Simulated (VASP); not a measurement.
Runs of VASP 6.6.1 on CaF2. The structure is that of space group P4/mmm (No. 123), or close to it. The cells are those of the table. 

| level | spin | fixed moment (μB) | cell | k mesh | smearing | gap on the mesh (eV) | pressure (GPa) |
| --- | --- | --- | --- | --- | --- | --- | --- |
| PBE | off | - | a = 3.750, b = 3.750, c = 3.023 Å, 3 atoms | 1 × 1 × 6 | gaussian 0.1 eV | 5.54 | 0.3 |
| PBE | off | - | a = 3.750, b = 3.750, c = 3.023 Å, 3 atoms | 4 × 4 × 6 | gaussian 0.01 eV | 5.15 | -0.1 |
| revPBE | off | - | a = 3.636, b = 3.636, c = 2.931 Å, 3 atoms | 4 × 4 × 4 | methfessel-paxton 0.136057 eV | (a) | 11.9 |
| PBE | off | - | a = 3.750, b = 3.750, c = 3.023 Å, 3 atoms | 3 × 2 × 6 | gaussian 0.1 eV | 5.31 | -0.1 |
| PBE | off | - | a = 3.750, b = 3.750, c = 3.023 Å, 3 atoms | 2 × 2 × 2 | gaussian 0.1 eV | 5.07 | 0.8 |
| PBE | off | - | a = 3.750, b = 3.750, c = 3.023 Å, 3 atoms | 1 × 1 × 2 | gaussian 0.1 eV | 5.43 | (c) |
| PBE+D3(BJ) | collinear, ferromagnetic start | 2.0 | a = 3.750, b = 3.750, c = 3.023 Å, 3 atoms | 2 × 2 × 2, shifted | gaussian 0.01 eV | - | 10.8 |
| PBE | off | - | a = 3.750, b = 3.750, c = 3.023 Å, 3 atoms | 4 × 4 × 4, shifted | gaussian 0.1 eV | (b) | -0.1 |
| PBE | off | - | a = 3.750, b = 3.750, c = 3.023 Å, 3 atoms | 4 × 4 × 6 | fermi-dirac 0.00861733 eV | 5.15 | -0.1 |
| RPBE | off | - | a = 3.750, b = 3.750, c = 3.023 Å, 3 atoms | 2 × 2 × 2 | gaussian 0.1 eV | 5.23 | 4.6 |
| PBE | off | - | a = 3.750, b = 3.750, c = 3.023 Å, 3 atoms | 1 × 4 × 6 | gaussian 0.1 eV | 5.64 | -1.0 |
| PBE | off | - | a = 3.750, b = 3.750, c = 3.023 Å, 3 atoms | 4 × 4 × 6 | tetrahedron | 5.15 | -0.1 |

Alike in all rows: task single point; potentials or basis VASP PAW PBE potentials, release 64 (Ca_sv, F); cutoff (eV) 600.

Q: Estimate the missing entries.

A: (a) 5.28; (b) 6.03; (c) 1.8.

Caveats: some runs use coarse meshes; the PAW data sets were made with another functional, which shifts forces and pressure a little (some runs); the total moment is fixed, so each spin has its own Fermi level (some runs).

A k mesh can miss the band edges.

Wall time of the runs with 3 atoms in the input: RPBE single point, 8.9 s; PBE+D3(BJ) single point, 9.4 s; PBE single point (9 runs), 5.6 to 17 s each; revPBE single point, 19 s. They ran on one MPI rank of Intel Xeon 6975P-C or Intel Xeon 8259CL. Launch command: `mpirun -np 1 vasp_std > vasp.out`. The times give a sense of scale, and aren't a controlled comparison. The hosts were shared with other jobs.
